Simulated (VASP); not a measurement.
# Rb3LuTe4 (Pm-3m) in VASP: further runs

The runs below take Rb3LuTe4 through single point, relaxation of cell and atoms, with PBE.

Program: VASP 6.6.1. These are calculated values, not measurements. Logs are shortened: lines on timing, memory, paths and dates and some standing lists are left out, and cuts for length are marked.

## (1) The cell of the first run

The structure is cubic, space group Pm-3m (No. 221). The conventional cell has a = 6.514 Å, b = 6.514 Å, c = 6.514 Å, α = 90.00°, β = 90.00°, γ = 90.00°. Within 4.3 Å of Rb (site symmetry 4/mmm) lie 6 Te at 3.26 Å. Lu (site symmetry m-3m) has 6 Te at 3.26 Å within 4.3 Å. Te (site symmetry m-3m) has 6 Rb at 3.26 Å within 4.3 Å. Te (site symmetry 4/mmm) has 4 Rb at 3.26 Å and 2 Lu at 3.26 Å within 4.3 Å.

The cell was generated, and may not be a known phase.

## (2) Single point, PBE

INCAR reads:

```
PREC = Accurate
ENCUT = 520
EDIFF = 1E-7
ISMEAR = 0
SIGMA = 0.1
LREAL = False
LASPH = True
NELM = 80
ALGO = Normal
ISIF = 2
LWAVE = False
LCHARG = False
GGA = PE
NBANDS = 48
```

KPOINTS reads:

```
Automatic mesh
0
Gamma
  4 4 4
```

POSCAR reads:

```
Rb3LuTe4
1.0
    6.5139083200      0.0000000000      0.0000000000
    0.0000000000      6.5139083200      0.0000000000
    0.0000000000      0.0000000000      6.5139083200
Rb Lu Te
3 1 4
Direct
    0.0000000000      0.0000000000      0.5000000000
    0.0000000000      0.5000000000      0.0000000000
    0.5000000000      0.0000000000      0.0000000000
    0.5000000000      0.5000000000      0.5000000000
    0.0000000000      0.0000000000      0.0000000000
    0.5000000000      0.5000000000      0.0000000000
    0.5000000000      0.0000000000      0.5000000000
    0.0000000000      0.5000000000      0.5000000000
```

Potentials or basis: VASP PAW PBE potentials, release 64 (Rb_sv, Lu, Te).

Started as:

```console
$ cat potpaw_PBE.64/Rb_sv/POTCAR potpaw_PBE.64/Lu/POTCAR potpaw_PBE.64/Te/POTCAR > POTCAR
$ mpirun -np 1 vasp_std > vasp.out
```

OUTCAR:

```text
PREC = Accurate
   ENCUT = 520
   EDIFF = 1E-7
   ISMEAR = 0
   LREAL = False
   LASPH = True
   NELM = 80
   ISIF = 2
   GGA = PE

 ion  position               nearest neighbor table
   1  0.000  0.000  0.500-   5 3.26   7 3.26   8 3.26   5 3.26   8 3.26   7 3.26   2 4.61   3 4.61
                             2 4.61   2 4.61   4 4.61   3 4.61   2 4.61   3 4.61   4 4.61   4 4.61
   2  0.000  0.500  0.000-   5 3.26   6 3.26   8 3.26   8 3.26   5 3.26   6 3.26   1 4.61   4 4.61
                             1 4.61   1 4.61   3 4.61   3 4.61   1 4.61   3 4.61   4 4.61   4 4.61
   3  0.500  0.000  0.000-   5 3.26   6 3.26   7 3.26   7 3.26   6 3.26   5 3.26   1 4.61   4 4.61
                             1 4.61   2 4.61   4 4.61   2 4.61   4 4.61   1 4.61   2 4.61   4 4.61
   4  0.500  0.500  0.500-   6 3.26   7 3.26   8 3.26   6 3.26   7 3.26   8 3.26   2 4.61   3 4.61
                             1 4.61   1 4.61   3 4.61   2 4.61   3 4.61   1 4.61   2 4.61   3 4.61
   5  0.000  0.000  0.000-   1 3.26   2 3.26   3 3.26   1 3.26   2 3.26   3 3.26
   6  0.500  0.500  0.000-   2 3.26   3 3.26   4 3.26   4 3.26   3 3.26   2 3.26
   7  0.500  0.000  0.500-   1 3.26   3 3.26   4 3.26   3 3.26   4 3.26   1 3.26
   8  0.000  0.500  0.500-   1 3.26   2 3.26   4 3.26   2 3.26   1 3.26   4 3.26

  LATTYP: Found a simple cubic cell.
 ALAT       =     6.5139083200

  Lattice vectors:

 A1 = (   6.5139083200,   0.0000000000,   0.0000000000)
 A2 = (   0.0000000000,   6.5139083200,   0.0000000000)
 A3 = (   0.0000000000,   0.0000000000,   6.5139083200)

Analysis of symmetry for initial positions (statically):
=====================================================================
 Subroutine PRICEL returns:
 Original cell was already a primitive cell.

 Routine SETGRP: Setting up the symmetry group for a
 simple cubic supercell.

 Subroutine GETGRP returns: Found 48 space group operations
 (whereof 48 operations were pure point group operations)
 out of a pool of 48 trial point group operations.

The static configuration has the point symmetry O_h .

Analysis of symmetry for dynamics (positions and initial velocities):
=====================================================================
 Subroutine PRICEL returns:
 Original cell was already a primitive cell.

 Routine SETGRP: Setting up the symmetry group for a
 simple cubic supercell.

 Subroutine GETGRP returns: Found 48 space group operations
 (whereof 48 operations were pure point group operations)
 out of a pool of 48 trial point group operations.

The dynamic configuration has the point symmetry O_h .

 Subroutine INISYM returns: Found 48 space group operations
 (whereof 48 operations are pure point group operations),
 and found     1 'primitive' translations

----------------------------------------------------------------------------------------

                                     Primitive cell

  volume of cell :     276.3917

  direct lattice vectors                    reciprocal lattice vectors
     6.513908320  0.000000000  0.000000000     0.153517666  0.000000000  0.000000000
     0.000000000  6.513908320  0.000000000     0.000000000  0.153517666  0.000000000
     0.000000000  0.000000000  6.513908320     0.000000000  0.000000000  0.153517666

  length of vectors
     6.513908320  6.513908320  6.513908320     0.153517666  0.153517666  0.153517666

  position of ions in fractional coordinates (direct lattice)
     0.000000000  0.000000000  0.500000000
     0.000000000  0.500000000  0.000000000
     0.500000000  0.000000000  0.000000000
     0.500000000  0.500000000  0.500000000
     0.000000000  0.000000000  0.000000000
     0.500000000  0.500000000  0.000000000
     0.500000000  0.000000000  0.500000000
     0.000000000  0.500000000  0.500000000

  ion indices of the primitive-cell ions
   primitive index   ion index
                 1           1
                 2           2
                 3           3
                 4           4
                 5           5
                 6           6
                 7           7
                 8           8

----------------------------------------------------------------------------------------

 KPOINTS: Automatic mesh

Automatic generation of k-mesh.
 Grid dimensions read from file:
 generate k-points for:    4    4    4

 Generating k-lattice:

  Cartesian coordinates                     Fractional coordinates (reciprocal lattice)
     0.038379416  0.000000000  0.000000000     0.250000000  0.000000000  0.000000000
     0.000000000  0.038379416  0.000000000     0.000000000  0.250000000  0.000000000
     0.000000000  0.000000000  0.038379416     0.000000000  0.000000000  0.250000000

  Length of vectors
     0.038379416  0.038379416  0.038379416

  Shift w.r.t. Gamma in fractional coordinates (k-lattice)
     0.000000000  0.000000000  0.000000000

 Subroutine IBZKPT returns following result:
 ===========================================

[... 33 lines left out ...]
   LREAL  =      F    real-space projection
   EDIFFG = 0.1E-05   stopping-criterion for IOM
   NSW    =      0    number of steps for IOM
   IBRION =     -1    ionic relax: 0-MD 1-quasi-New 2-CG
   NFREE  =      0    steps in history (QN), initial steepest desc. (CG)
   ISIF   =      2    stress and relaxation
   ISYM   =      2    0-nonsym 1-usesym 2-fastsym
   POTIM  = 0.5000    time-step for ionic-motion
   TEBEG  =    0.0;   TEEND  =   0.0 temperature during run
   PSTRESS=    0.0 pullay stress
   NELECT =      76.0000    total number of electrons
   NUPDOWN=      -1.0000    fix difference up-down
   EMIN   =  10.00;   EMAX   =-10.00  energy-range for DOS
   EFERMI =   0.00;   METHOD = LEGACY
   ISMEAR =     0;   SIGMA  =   0.10  broadening in eV -4-tet -1-fermi 0-gaus
   EFERMI_NEDOS =   21; number of points for ismear=-14 and -15
   IALGO  =     38    algorithm
   IMIX   =      4    mixing-type and parameters
     AMIX     =   0.40;   BMIX     =  1.00
     AMIX_MAG =   1.60;   BMIX_MAG =  1.00
  volume/ion in A,a.u.               =      34.55       233.15
  Fermi-wavevector in a.u.,A,eV,Ry     =   1.064562  2.011731 15.419384  1.133293
  Thomas-Fermi vector in A             =   2.200085
   LORBIT       =      0    0 simple, 1 ext, 2 COOP (PROOUT), +10 PAW based schemes
   GGA     = PE    functional components
   LHFCALC =     F    Hartree Fock is set to
   AEXX    =    0.0000 exact exchange contribution
   IVDW    =     0    specifies the selected vdW correction
   LEPSILON=     F    determine dielectric tensor
   LRPA    =     F    only Hartree local field effects (RPA)
 non-spin polarized calculation
 Gauss-broadening in eV      SIGMA  =   0.10
  energy-cutoff  :      520.00
  volume of cell :      276.39
 maximum number of plane-waves:      7472
   NGX = 25   NGY = 25   NGZ = 25

 number of electron      76.0000031 magnetization

 Free energy of the ion-electron system (eV)
  ---------------------------------------------------
  ext. energy  EPLUGINS =         0.00000000
  ---------------------------------------------------
  free energy    TOTEN  =       -23.70344765 eV

  energy without entropy =      -23.65873063  energy(sigma->0) =      -23.68108914

 E-fermi :   2.3815     XC(G=0):  -8.7832

 val. band max:        2.2992667261   @ k =   0.2500   0.2500   0.2500
 cond. band min:       2.3835097540   @ k =   0.2500   0.2500   0.0000
 fundamental gap:      0.0842430279
 Fermi energy:         2.3815090090

 k-point     1 :       0.0000    0.0000    0.0000
  band No.  band energies     occupation
      1     -54.5972      2.00000
      2     -25.1870      2.00000
      3     -25.1870      2.00000
      4     -25.1870      2.00000
      5     -22.8833      2.00000
      6     -22.8586      2.00000
[... 40 lines left out ...]
     47       6.6633      0.00000
     48       6.6633      0.00000

 k-point     2 :       0.2500    0.0000    0.0000
  band No.  band energies     occupation
      1     -54.5972      2.00000
      2     -25.1870      2.00000
      3     -25.1870      2.00000
      4     -25.1870      2.00000
      5     -22.8801      2.00000
      6     -22.8617      2.00000
[... 400 lines left out ...]
 k-point    10 :       0.5000    0.5000    0.5000
  band No.  band energies     occupation
      1     -54.5973      2.00000
      2     -25.1870      2.00000
      3     -25.1870      2.00000
      4     -25.1870      2.00000
      5     -22.8665      2.00000
      6     -22.8665      2.00000
[... 40 lines left out ...]
     47       8.1990      0.00000
     48       8.1997      0.00000

------------------------ aborting loop because EDIFF is reached ----------------------------------------

  FORCE on cell =-STRESS in cart. coord.  units (eV):
  Direction    XX          YY          ZZ          XY          YZ          ZX
  --------------------------------------------------------------------------------------
  -------------------------------------------------------------------------------------
  Total        8.5464528      8.5464528      8.5464528      0.0000000      0.0000000     -0.0000000
  in kB       49.5417744     49.5417744     49.5417744      0.0000000      0.0000000     -0.0000000
  external PRESSURE =      49.5417744 kB  Pullay stress =       0.0000000 kB

 VOLUME and BASIS-vectors are now :
 -----------------------------------------------------------------------------
  energy-cutoff  :      520.00
  volume of cell :      276.39
      direct lattice vectors                 reciprocal lattice vectors
     6.513908320  0.000000000  0.000000000     0.153517666  0.000000000  0.000000000
     0.000000000  6.513908320  0.000000000     0.000000000  0.153517666  0.000000000
     0.000000000  0.000000000  6.513908320     0.000000000  0.000000000  0.153517666

 POSITION                                       TOTAL-FORCE (eV/Angst)
 -----------------------------------------------------------------------------------
      0.00000      0.00000      3.25695         0.000000      0.000000      0.000000
      0.00000      3.25695      0.00000         0.000000      0.000000      0.000000
      3.25695      0.00000      0.00000         0.000000      0.000000      0.000000
      3.25695      3.25695      3.25695         0.000000      0.000000      0.000000
      0.00000      0.00000      0.00000         0.000000      0.000000      0.000000
      3.25695      3.25695      0.00000         0.000000      0.000000      0.000000
      3.25695      0.00000      3.25695         0.000000      0.000000      0.000000
      0.00000      3.25695      3.25695         0.000000      0.000000      0.000000
 -----------------------------------------------------------------------------------
    total drift:                                0.000000     -0.000000      0.000000

  FREE ENERGIE OF THE ION-ELECTRON SYSTEM (eV)
  ---------------------------------------------------
  free  energy   TOTEN  =       -23.7034476481 eV

  energy  without entropy=      -23.6587306299  energy(sigma->0) =      -23.68108914
```

Wall time 3.3 min (1 thread of Intel Xeon Platinum 8259CL at 2.50GHz (Skylake/Cascade Lake), shared host); peak memory 0.4 GiB.

Results:

```
Free energy            : -23.7034 eV
Pressure               : 5.0 GPa
Band gap on the k mesh : zero (bands 38 and 39 overlap by 1.03 eV)
```

Levels at points of the mesh, in eV from the Fermi level:
```csv
k point,band 34,band 35,band 36,band 37,band 38,band 39,band 40,band 41,band 42,band 43
"(0.00, 0.00, 0.00)",0.11,0.11,0.11,0.55,0.55,0.55,1.30,1.69,1.69,1.69
"(0.50, 0.00, 0.00)",-0.59,-0.59,0.04,0.04,0.22,0.22,1.81,2.12,2.96,3.00
"(0.50, 0.50, 0.00)",-0.48,-0.48,-0.42,-0.41,-0.41,-0.16,2.64,3.02,3.02,3.48
"(0.50, 0.50, 0.50)",-0.52,-0.52,-0.52,-0.48,-0.48,-0.48,3.51,3.51,3.51,4.21
```

Caveat: the cell stands under pressure; spin-orbit coupling is left out, which moves the levels of the heavy elements.

## (3) Single point, PBE

This run uses another cell than the first one, of 39.85 Å³/atom.

INCAR reads:

```
SYSTEM = Rb3LuTe4
ALGO = Normal
EDIFF = 1E-7
ENCUT = 520
GGA = PE
ISIF = 2
ISMEAR = 0
LASPH = .True.
LCHARG = .True.
LELF = .True.
LREAL = .False.
LVHAR = .True.
LWAVE = .False.
NBANDS = 48
NELM = 60
PREC = Accurate
SIGMA = 0.1
```

KPOINTS reads:

```
k-points
0
Gamma
  4 4 4
  0 0 0
```

POSCAR: that of step 2 with these lines changed.

```diff
@@ -2,5 +2,5 @@
 1.0
-    6.5139083200      0.0000000000      0.0000000000
-    0.0000000000      6.5139083200      0.0000000000
-    0.0000000000      0.0000000000      6.5139083200
+    6.8314613506      0.0000000000      0.0000000000
+    0.0000000000      6.8314613506      0.0000000000
+    0.0000000000      0.0000000000      6.8314613506
 Rb Lu Te
```

Potentials or basis: VASP PAW PBE potentials, release 64 (Rb_sv, Lu, Te).

Started as:

```console
$ cat potpaw_PBE.64/Rb_sv/POTCAR potpaw_PBE.64/Lu/POTCAR potpaw_PBE.64/Te/POTCAR > POTCAR
$ mpirun -np 1 vasp_std > vasp.out
```

Run time: 5.3 min. Hardware: 1 thread of Intel Xeon Platinum 8259CL at 2.50GHz (Skylake/Cascade Lake), shared host; peak memory 0.49 GiB.

It converged, with:

```
Free energy            : -24.3460 eV
Pressure               : 0.4 GPa
Band gap on the k mesh : zero (bands 38 and 39 overlap by 0.72 eV)
```

Levels at points of the mesh, in eV from the Fermi level:
```csv
k point,band 36,band 37,band 38,band 39,band 40,band 41
"(0.00, 0.00, 0.00)",0.03,0.42,0.42,0.42,0.75,1.78
"(0.50, 0.00, 0.00)",0.00,0.00,0.15,0.15,1.63,1.84
"(0.50, 0.50, 0.00)",-0.27,-0.27,-0.26,-0.17,2.19,2.69
"(0.50, 0.50, 0.50)",-0.35,-0.30,-0.30,-0.30,3.06,3.06
```

Caveat: spin-orbit coupling is left out, which moves the levels of the heavy elements.

## (4) Single point, PBE

This run uses another cell than the first one, of 40.60 Å³/atom.

INCAR reads:

```
ALGO     = Normal         # electronic algorithm
EDIFF    = 1E-6           # SCF threshold, eV
ENCUT    = 520            # plane-wave cutoff, eV
GGA      = PE             # functional
ISIF     = 2              # what is computed and relaxed
ISMEAR   = 0              # smearing method
LASPH    = T              # aspherical terms in the spheres
LCHARG   = F              # write CHGCAR
LREAL    = F              # projectors in reciprocal space
LWAVE    = F              # write WAVECAR
NBANDS   = 48             # bands
NELM     = 100            # most SCF steps
PREC     = Accurate       # precision mode
SIGMA    = 0.1            # smearing width, eV
```

KPOINTS reads:

```
k-points
0
Gamma
  6 6 6
```

POSCAR: that of step 3 with these lines changed.

```diff
@@ -2,5 +2,5 @@
 1.0
-    6.8314613506      0.0000000000      0.0000000000
-    0.0000000000      6.8314613506      0.0000000000
-    0.0000000000      0.0000000000      6.8314613506
+    6.8742075457      0.0000000000      0.0000000000
+    0.0000000000      6.8742075457      0.0000000000
+    0.0000000000      0.0000000000      6.8742075457
 Rb Lu Te
```

Started as:

```console
$ cat potpaw_PBE.64/Rb_sv/POTCAR potpaw_PBE.64/Lu/POTCAR potpaw_PBE.64/Te/POTCAR > POTCAR
$ mpirun -np 1 vasp_std > vasp.out
```

Run time: 9.7 min. Hardware: 1 thread of Intel Xeon Platinum 8259CL at 2.50GHz (Skylake/Cascade Lake), shared host; peak memory 0.58 GiB.

It converged, with:

```
Free energy            : -24.3488 eV
Pressure               : 0.0 GPa
Band gap on the k mesh : zero (bands 38 and 39 overlap by 0.68 eV)
```

Levels at points of the mesh, in eV from the Fermi level:
```tsv
k point	band 34	band 35	band 36	band 37	band 38	band 39	band 40	band 41	band 42	band 43
(0.00, 0.00, 0.00)	0.03	0.03	0.03	0.40	0.40	0.40	0.69	1.78	1.78	1.78
(0.50, 0.00, 0.00)	-0.54	-0.54	0.00	0.00	0.13	0.13	1.58	1.85	2.53	2.65
(0.50, 0.50, 0.00)	-0.40	-0.40	-0.26	-0.26	-0.24	-0.18	2.14	2.66	2.66	2.99
(0.50, 0.50, 0.50)	-0.34	-0.34	-0.34	-0.28	-0.28	-0.28	3.01	3.01	3.01	3.93
```

Caveat: spin-orbit coupling is left out, which moves the levels of the heavy elements.

## (5) Relaxation of cell and atoms, PBE

INCAR reads:

```
ALGO = Normal
EDIFF = 1E-6
EDIFFG = -0.04
ENCUT = 600
GGA = PE
IBRION = 2
ISIF = 3
ISMEAR = 0
LASPH = True
LCHARG = False
LREAL = False
LWAVE = False
NELM = 80
NSW = 90
PREC = Accurate
SIGMA = 0.1
```

KPOINTS reads:

```
k-points
0
Gamma
  4 4 4
```

POSCAR: that of step 4 with these lines changed.

```diff
@@ -2,5 +2,5 @@
 1.0
-    6.8742075457      0.0000000000      0.0000000000
-    0.0000000000      6.8742075457      0.0000000000
-    0.0000000000      0.0000000000      6.8742075457
+    6.5139083200      0.0000000000      0.0000000000
+    0.0000000000      6.5139083200      0.0000000000
+    0.0000000000      0.0000000000      6.5139083200
 Rb Lu Te
```

Started as:

```console
$ cat potpaw_PBE.64/Rb_sv/POTCAR potpaw_PBE.64/Lu/POTCAR potpaw_PBE.64/Te/POTCAR > POTCAR
$ mpirun -np 1 vasp_std > vasp.out
```

Run time: 17 min. Hardware: 1 thread of Intel Xeon Platinum 8259CL at 2.50GHz (Skylake/Cascade Lake), shared host; peak memory 0.49 GiB.

Results (log left out):

* Free energy: -24.3527 eV
* Relaxed volume: 40.70 Å³/atom
* Relaxed cell: a = 6.880 Å, b = 6.880 Å, c = 6.880 Å, α = 90.00°, β = 90.00°, γ = 90.00°
* Space group after relaxing (to 0.1 Å): Pm-3m (No. 221)
* Energy gained by relaxing: 81.1 meV/atom
* Ionic steps: 4
* Pressure after relaxing: 0.0 GPa
* Band gap on the k mesh: zero (bands 38 and 39 overlap by 0.69 eV)

The path:
```tsv
step	energy change (eV)	largest force (eV/Å)	pressure (GPa)	volume (Å³)
1	0.0000	0.0000	4.96	276.39
2	-0.6465	0.0000	0.35	321.39
3	-0.6470	0.0000	-0.22	328.30
4	-0.6491	0.0000	-0.03	325.60
```

Final structure:
```
Rb Lu Te
1.0
     6.87955    0.00000    0.00000
     0.00000    6.87955    0.00000
     0.00000    0.00000    6.87955
Rb Lu Te
3 1 4
Direct
  0.00000 0.00000 0.50000
  0.00000 0.50000 0.00000
  0.50000 0.00000 0.00000
  0.50000 0.50000 0.50000
  0.00000 0.00000 0.00000
  0.50000 0.50000 0.00000
  0.50000 0.00000 0.50000
  0.00000 0.50000 0.50000
```

Levels at points of the mesh, in eV from the Fermi level:
| k point | band 34 | band 35 | band 36 | band 37 | band 38 | band 39 | band 40 | band 41 | band 42 | band 43 |
| --- | --- | --- | --- | --- | --- | --- | --- | --- | --- | --- |
| (0.00, 0.00, 0.00) | 0.02 | 0.02 | 0.02 | 0.40 | 0.40 | 0.40 | 0.67 | 1.78 | 1.78 | 1.78 |
| (0.50, 0.00, 0.00) | -0.54 | -0.54 | 0.00 | 0.00 | 0.14 | 0.14 | 1.56 | 1.84 | 2.52 | 2.63 |
| (0.50, 0.50, 0.00) | -0.41 | -0.41 | -0.25 | -0.25 | -0.24 | -0.17 | 2.12 | 2.64 | 2.64 | 2.98 |
| (0.50, 0.50, 0.50) | -0.33 | -0.33 | -0.33 | -0.28 | -0.28 | -0.28 | 2.99 | 2.99 | 2.99 | 3.92 |

Caveat: the volume moved by over 15 % at a fixed basis, so the end points are rough; spin-orbit coupling is left out, which moves the levels of the heavy elements.

## (6) Overview

```tsv
task	cell	k mesh	cutoff (eV)	gap on the mesh (eV)	pressure (GPa)
single point	a = 6.514 Å, 8 atoms	4 × 4 × 4	520	none	5.0
single point	a = 6.831 Å, 8 atoms	4 × 4 × 4	520	none	0.4
single point	a = 6.874 Å, 8 atoms	6 × 6 × 6	520	none	0.0
relaxation of cell and atoms	relaxed from a = 6.514 Å, 8 atoms	4 × 4 × 4	600	none	0.0
```

Alike in all rows: level PBE; potentials or basis VASP PAW PBE potentials, release 64 (Rb_sv, Lu, Te); no spin polarisation; smearing gaussian 0.1 eV.

Caveats: spin-orbit coupling is left out, which moves the levels of the heavy elements; the cell stands under pressure (at least some runs); the volume moved by over 15 % at a fixed basis, so the end points are rough (at least some runs).

Total energies depend on the potentials used, so only differences within one code and one set of settings carry meaning.

The gap in the log of VASP goes by the Fermi energy; the results here count the filled bands.